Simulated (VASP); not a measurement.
# Sb (R-3m) in VASP: single point with LDA

Aim: the single point of Sb with LDA.

All numbers are computed with VASP 6.6.1; they aren't measurements. Logs are shortened: lines on timing, memory, paths and dates and some standing lists are left out, and cuts for length are marked.

### 1 The cell of the first run

The structure is trigonal, space group R-3m (No. 166). Conventional cell: a = 4.319 Å, b = 4.319 Å, c = 11.059 Å, α = 90.00°, β = 90.00°, γ = 120.00°. Within 3.9 Å of Sb (site symmetry 3m) lie 6 Sb at 2.93 to 3.29 Å.

### 2 Single point, LDA

INCAR reads:

```
PREC     = Accurate       # precision mode
ENCUT    = 500            # plane-wave cutoff, eV
EDIFF    = 1E-6           # SCF threshold, eV
ISMEAR   = -1             # smearing method
SIGMA    = 0.05           # smearing width, eV
LREAL    = F              # projectors in reciprocal space
LASPH    = T              # aspherical terms in the spheres
NELM     = 120            # most SCF steps
ALGO     = Normal         # electronic algorithm
ISIF     = 2              # what is computed and relaxed
LWAVE    = F              # write WAVECAR
LCHARG   = T              # write CHGCAR
GGA      = CA             # functional
LELF     = T              # ELF
LVHAR    = T            
NBANDS   = 12             # bands
GGA_COMPAT= F
```

KPOINTS reads:

```
regular mesh
0
Gamma
  9 9 9
```

POSCAR reads:

```
Sb
1.0
    2.1595420000      1.2468120000      3.6863800000
   -2.1595420000      1.2468120000      3.6863800000
    0.0000000000     -2.4936250000      3.6863800000
Sb
2
Direct
    0.2360160000      0.2360160000      0.2360170000
    0.7639830000      0.7639830000      0.7639840000
```

Potentials or basis: VASP PAW LDA potentials, release 64 (Sb).

Launch:

```sh
$ cat potpaw_LDA.64/Sb/POTCAR > POTCAR
$ mpirun -np 1 vasp_std > vasp.out
```

OUTCAR:

```text
PREC = Accurate
   ENCUT = 500
   EDIFF = 1E-6
   ISMEAR = -1
   LREAL = F
   LASPH = T
   NELM = 120
   ISIF = 2
   GGA = CA

 ion  position               nearest neighbor table
   1  0.236  0.236  0.236-   2 2.93   2 2.93   2 2.93   2 3.29   2 3.29   2 3.29
   2  0.764  0.764  0.764-   1 2.93   1 2.93   1 2.93   1 3.29   1 3.29   1 3.29

  LATTYP: Found a trigonal (rhomboedric) cell.
 ALAT       =     4.4505684263
 COS(alpha) =     0.5291068299

  Lattice vectors:

 A1 = (   2.1595420000,   1.2468120000,   3.6863800000)
 A2 = (  -2.1595420000,   1.2468120000,   3.6863800000)
 A3 = (   0.0000000000,  -2.4936250000,   3.6863800000)

Analysis of symmetry for initial positions (statically):
=====================================================================
 Subroutine PRICEL returns:
 Original cell was already a primitive cell.

 Routine SETGRP: Setting up the symmetry group for a
 trigonal (rhombohedral) supercell.

 Subroutine GETGRP returns: Found 12 space group operations
 (whereof 12 operations were pure point group operations)
 out of a pool of 12 trial point group operations.

The static configuration has the point symmetry D_3d.

Analysis of symmetry for dynamics (positions and initial velocities):
=====================================================================
 Subroutine PRICEL returns:
 Original cell was already a primitive cell.

 Routine SETGRP: Setting up the symmetry group for a
 trigonal (rhombohedral) supercell.

 Subroutine GETGRP returns: Found 12 space group operations
 (whereof 12 operations were pure point group operations)
 out of a pool of 12 trial point group operations.

The dynamic configuration has the point symmetry D_3d.

 Subroutine INISYM returns: Found 12 space group operations
 (whereof 12 operations are pure point group operations),
 and found     1 'primitive' translations

----------------------------------------------------------------------------------------

                                     Primitive cell

  volume of cell :      59.5544

  direct lattice vectors                    reciprocal lattice vectors
     2.159542000  1.246812000  3.686380000     0.231530575  0.133674220  0.090422956
    -2.159542000  1.246812000  3.686380000    -0.231530575  0.133674220  0.090422956
     0.000000000 -2.493625000  3.686380000     0.000000000 -0.267348441  0.090422920

  length of vectors
     4.450568426  4.450568426  4.450568856     0.282226000  0.282226000  0.282225961

  position of ions in fractional coordinates (direct lattice)
     0.236016000  0.236016000  0.236017000
     0.763983000  0.763983000  0.763984000

  ion indices of the primitive-cell ions
   primitive index   ion index
                 1           1
                 2           2

----------------------------------------------------------------------------------------

 KPOINTS: regular mesh

Automatic generation of k-mesh.
 Grid dimensions read from file:
 generate k-points for:    9    9    9

 Generating k-lattice:

  Cartesian coordinates                     Fractional coordinates (reciprocal lattice)
     0.025725619  0.014852691  0.010046995     0.111111111  0.000000000  0.000000000
    -0.025725619  0.014852691  0.010046995     0.000000000  0.111111111  0.000000000
     0.000000000 -0.029705382  0.010046991     0.000000000  0.000000000  0.111111111

  Length of vectors
     0.031358444  0.031358444  0.031358440

  Shift w.r.t. Gamma in fractional coordinates (k-lattice)
     0.000000000  0.000000000  0.000000000

 Subroutine IBZKPT returns following result:
 ===========================================

 Found     85 irreducible k-points:

 Following reciprocal coordinates:
            Coordinates               Weight
  0.000000  0.000000  0.000000      1.000000
  0.111111 -0.000000  0.000000      6.000000
  0.222222  0.000000  0.000000      6.000000
  0.333333  0.000000  0.000000      6.000000
  0.444444  0.000000  0.000000      6.000000
  0.111111  0.111111  0.000000      6.000000
[... 16 lines left out ...]
 -0.333333  0.333333  0.000000      6.000000
  0.444444  0.444444 -0.000000      6.000000
 [... further k-points ...]
   k-points           NKPTS =     85   k-points in BZ     NKDIM =     85   number of bands    NBANDS=     12
   number of dos      NEDOS =    301   number of ions     NIONS =      2
   total plane-waves  NPLWV =  32768
   dimension x,y,z NGX =    32 NGY =   32 NGZ =   32
   dimension x,y,z NGXF=    64 NGYF=   64 NGZF=   64
   ions per type =               2
   NGX,Y,Z   is equivalent  to a cutoff of  11.95, 11.95, 11.95 a.u.
   NGXF,Y,Z  is equivalent  to a cutoff of  23.91, 23.91, 23.91 a.u.
 SYSTEM =  unknown system
   PREC   = accura    normal or accurate (medium, high low for compatibility)
   ISTART =      0    job   : 0-new  1-cont  2-samecut
   ICHARG =      2    charge: 1-file 2-atom 10-const
   ISPIN  =      1    spin polarized calculation?
   LNONCOLLINEAR =      F non collinear calculations
   LSORBIT =      F    spin-orbit coupling
   LASPH  =      T    aspherical Exc in radial PAW
   ENCUT  =  500.0 eV  36.75 Ry    6.06 a.u.   8.11  8.11  8.11*2*pi/ulx,y,z
   NELM   =    120;   NELMIN=  2; NELMDL= -5     # of ELM steps
   EDIFF  = 0.1E-05   stopping-criterion for ELM
   LREAL  =      F    real-space projection
   EDIFFG = 0.1E-04   stopping-criterion for IOM
   NSW    =      0    number of steps for IOM
   IBRION =     -1    ionic relax: 0-MD 1-quasi-New 2-CG
   NFREE  =      0    steps in history (QN), initial steepest desc. (CG)
   ISIF   =      2    stress and relaxation
   ISYM   =      2    0-nonsym 1-usesym 2-fastsym
   POTIM  = 0.5000    time-step for ionic-motion
   TEBEG  =    0.0;   TEEND  =   0.0 temperature during run
   PSTRESS=    0.0 pullay stress
   NELECT =      10.0000    total number of electrons
   NUPDOWN=      -1.0000    fix difference up-down
   EMIN   =  10.00;   EMAX   =-10.00  energy-range for DOS
   EFERMI =   0.00;   METHOD = LEGACY
   ISMEAR =    -1;   SIGMA  =   0.05  broadening in eV -4-tet -1-fermi 0-gaus
   EFERMI_NEDOS =   21; number of points for ismear=-14 and -15
   IALGO  =     38    algorithm
   IMIX   =      4    mixing-type and parameters
     AMIX     =   0.40;   BMIX     =  1.00
     AMIX_MAG =   1.60;   BMIX_MAG =  1.00
  volume/ion in A,a.u.               =      29.78       200.95
  Fermi-wavevector in a.u.,A,eV,Ry     =   0.903171  1.706746 11.098523  0.815718
  Thomas-Fermi vector in A             =   2.026464
   LORBIT       =      0    0 simple, 1 ext, 2 COOP (PROOUT), +10 PAW based schemes
   GGA     = CA    functional components
   LHFCALC =     F    Hartree Fock is set to
   AEXX    =    0.0000 exact exchange contribution
   IVDW    =     0    specifies the selected vdW correction
   LEPSILON=     F    determine dielectric tensor
   LRPA    =     F    only Hartree local field effects (RPA)
 non-spin polarized calculation
  energy-cutoff  :      500.00
  volume of cell :       59.55
 maximum number of plane-waves:      1527
   NGX = 17   NGY = 17   NGZ = 17

 number of electron      10.0000000 magnetization

 number of electron       9.9999999 magnetization

 Free energy of the ion-electron system (eV)
  ---------------------------------------------------
  ext. energy  EPLUGINS =         0.00000000
  ---------------------------------------------------
  free energy    TOTEN  =        -9.63109659 eV

  energy without entropy =       -9.62883304  energy(sigma->0) =       -9.62996481

 E-fermi :   7.2507     XC(G=0):  -9.7861

 val. band max:        7.2046860932   @ k =   0.3333   0.1111   0.1111
 cond. band min:       7.2722168950   @ k =   0.4444   0.0000   0.0000
 fundamental gap:      0.0675308018
 Fermi energy:         7.2507003771

 k-point     1 :       0.0000    0.0000    0.0000
  band No.  band energies     occupation
      1      -5.4841      2.00000
      2       2.4861      2.00000
      3       5.3014      2.00000
      4       5.4690      2.00000
      5       5.4690      2.00000
      6       9.5973      0.00000
      7      10.0722      0.00000
      8      10.0722      0.00000
      9      12.2380      0.00000
     10      12.2380      0.00000
     11      12.3791      0.00000
     12      13.8538      0.00000

 k-point     2 :       0.1111   -0.0000    0.0000
  band No.  band energies     occupation
      1      -5.3474      2.00000
      2       1.8705      2.00000
      3       5.3350      2.00000
      4       5.4554      2.00000
      5       5.7532      2.00000
      6       9.4177      0.00000
      7       9.6901      0.00000
      8       9.6925      0.00000
      9      11.8477      0.00000
     10      12.2525      0.00000
     11      12.3367      0.00000
     12      14.7276      0.00000

 k-point     3 :       0.2222    0.0000    0.0000
  band No.  band energies     occupation
      1      -4.9400      2.00000
      2       0.5943      2.00000
      3       5.3827      2.00000
      4       5.4415      2.00000
      5       6.1969      2.00000
      6       8.7589      0.00000
      7       8.8728      0.00000
      8       8.8859      0.00000
      9      12.0266      0.00000
     10      12.6559      0.00000
     11      12.9836      0.00000
     12      16.4460      0.00000

 k-point     4 :       0.3333    0.0000    0.0000
  band No.  band energies     occupation
      1      -4.2728      2.00000
      2      -0.8046      2.00000
      3       5.4686      2.00000
      4       5.5041      2.00000
      5       6.5167      2.00000
      6       7.9302      0.00000
      7       8.0930      0.00000
      8       8.1040      0.00000
      9      13.0155      0.00000
     10      13.7494      0.00000
     11      14.1404      0.00000
     12      17.9533      0.00000

 k-point     5 :       0.4444    0.0000    0.0000
  band No.  band energies     occupation
      1      -3.3927      2.00000
      2      -2.0850      2.00000
      3       5.5213      2.00000
      4       5.6604      2.00000
      5       6.8267      1.99958
      6       7.2722      0.78809
      7       7.5581      0.00427
      8       7.6394      0.00084
      9      14.4692      0.00000
     10      15.3217      0.00000
     11      15.6565      0.00000
     12      16.3547      0.00000
[... 228 lines left out ...]
      1      -3.4909      2.00000
      2      -0.6164      2.00000
      3       2.4546      2.00000
      4       3.7999      2.00000
      5       3.9847      2.00000
      6       9.4441      0.00000
      7      11.4577      0.00000
      8      11.7326      0.00000
      9      12.5798      0.00000
     10      16.1804      0.00000
     11      16.4901      0.00000
     12      17.2251      0.00000

 k-point    22 :      -0.4444    0.3333    0.0000
  band No.  band energies     occupation
      1      -2.8568      2.00000
      2      -1.4974      2.00000
      3       2.0566      2.00000
      4       3.9873      2.00000
      5       4.2645      2.00000
      6      10.1591      0.00000
      7      10.7989      0.00000
      8      11.1255      0.00000
      9      13.0785      0.00000
     10      15.1921      0.00000
     11      16.0434      0.00000
     12      17.8947      0.00000

 k-point    23 :      -0.3333    0.3333    0.0000
  band No.  band energies     occupation
      1      -2.4262      2.00000
      2      -2.2314      2.00000
      3       2.1931      2.00000
      4       4.4750      2.00000
      5       4.7768      2.00000
      6       9.4401      0.00000
      7       9.9037      0.00000
      8      12.3603      0.00000
      9      12.7889      0.00000
     10      13.8058      0.00000
     11      15.0174      0.00000
     12      17.1937      0.00000

 k-point    24 :       0.4444    0.4444   -0.0000
  band No.  band energies     occupation
      1      -3.2288      2.00000
      2      -0.5624      2.00000
      3       1.9079      2.00000
      4       3.5710      2.00000
      5       3.6149      2.00000
      6       8.9420      0.00000
      7      12.1896      0.00000
      8      12.6077      0.00000
      9      13.8412      0.00000
     10      15.7780      0.00000
     11      17.0144      0.00000
     12      18.0916      0.00000

 [... further k-points ...]

------------------------ aborting loop because EDIFF is reached ----------------------------------------

  FORCE on cell =-STRESS in cart. coord.  units (eV):
  Direction    XX          YY          ZZ          XY          YZ          ZX
  --------------------------------------------------------------------------------------
  -------------------------------------------------------------------------------------
  Total       -0.3457919     -0.3457920     -0.3447698     -0.0000000      0.0000000      0.0000000
  in kB       -9.3027495     -9.3027521     -9.2752504     -0.0000000      0.0000008      0.0000000
  external PRESSURE =      -9.2935840 kB  Pullay stress =       0.0000000 kB

 VOLUME and BASIS-vectors are now :
 -----------------------------------------------------------------------------
  energy-cutoff  :      500.00
  volume of cell :       59.55
      direct lattice vectors                 reciprocal lattice vectors
     2.159542000  1.246812000  3.686380000     0.231530575  0.133674220  0.090422956
    -2.159542000  1.246812000  3.686380000    -0.231530575  0.133674220  0.090422956
     0.000000000 -2.493625000  3.686380000     0.000000000 -0.267348441  0.090422920

 POSITION                                       TOTAL-FORCE (eV/Angst)
 -----------------------------------------------------------------------------------
      0.00000     -0.00000      2.61014         0.000000      0.000000     -0.064209
      0.00000     -0.00000      8.44900         0.000000     -0.000000      0.064209
 -----------------------------------------------------------------------------------
    total drift:                                0.000000      0.000877      0.000654

  FREE ENERGIE OF THE ION-ELECTRON SYSTEM (eV)
  ---------------------------------------------------
  free  energy   TOTEN  =        -9.6310965924 eV

  energy  without entropy=       -9.6288330358  energy(sigma->0) =       -9.62996481
```

It took 40 s on 1 thread of Intel Xeon (Emerald Rapids), shared host; peak memory 0.18 GiB.

Results:

- Free energy: -9.6311 eV
- Pressure: -0.9 GPa
- Largest force: 0.064 eV/Å

Forces on the atoms (eV/Å):
```
Sb   0.000  0.000 -0.064
Sb   0.000  0.000  0.064
```

Caveat: spin-orbit coupling is left out, which moves the levels of the heavy elements.
